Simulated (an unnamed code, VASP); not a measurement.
## One calculation of Si, two programs

```
Si
1.0
     0.00000   -2.70080   -2.70080
     0.00000    2.70080   -2.70080
     5.40160    0.00000    0.00000
Si
4
Direct
  0.50000 0.50000 0.98778
  0.00000 0.00000 0.51222
  0.00000 0.50000 0.25000
  0.50000 0.00000 0.75000
```

Change from the starting cell: mode 6 frozen in at -0.066 Å, normal strain along x +0.0000.

Alike in both runs: task single point; functional LDA; k mesh 10 × 10 × 6; occupations gaussian, width 0.05 eV; no spin polarisation.

|  | VASP | unnamed code |
| --- | --- | --- |
| version | VASP 6.6.1 | unnamed code |
| potentials or method | VASP PAW LDA potentials, release 64 (Si), cutoff 520 eV | scalar-relativistic, plane waves, PAW |
| valence electrons in the cell | 16 | 16 |

```csv
,VASP,unnamed code,unnamed code less VASP
gap on the k mesh at the Fermi level (eV),0.24,0.25,+0.004
least direct gap on the mesh (eV),0.54,0.54,+0.004
pressure (GPa),0.3,0.2,-0.05
"traceless stress, the component that is largest in VASP (GPa)",-0.31,-0.31,0.000
rms of the force components (eV/Å),0.463,0.463,-0.0001
```

LDA's correlation is that of Perdew and Zunger in VASP and of Perdew and Wang (1992) in the unnamed code. Atom by atom the forces differ by 0.000 eV/Å (rms over components).

Time and hardware:

- unnamed code: 17 s of wall time on 1 thread of an Arm Neoverse N1, started by `dft run input.yaml --threads 1 --pin off --max-ram 2048MiB --backend cpu --events-out ev --progress --plain --runs-dir out`.

Each run was timed once on a host shared with other jobs, which can slow it. A run may also have computed things that aren't shown. The unnamed code was a development build. These times show the scale of the cost.
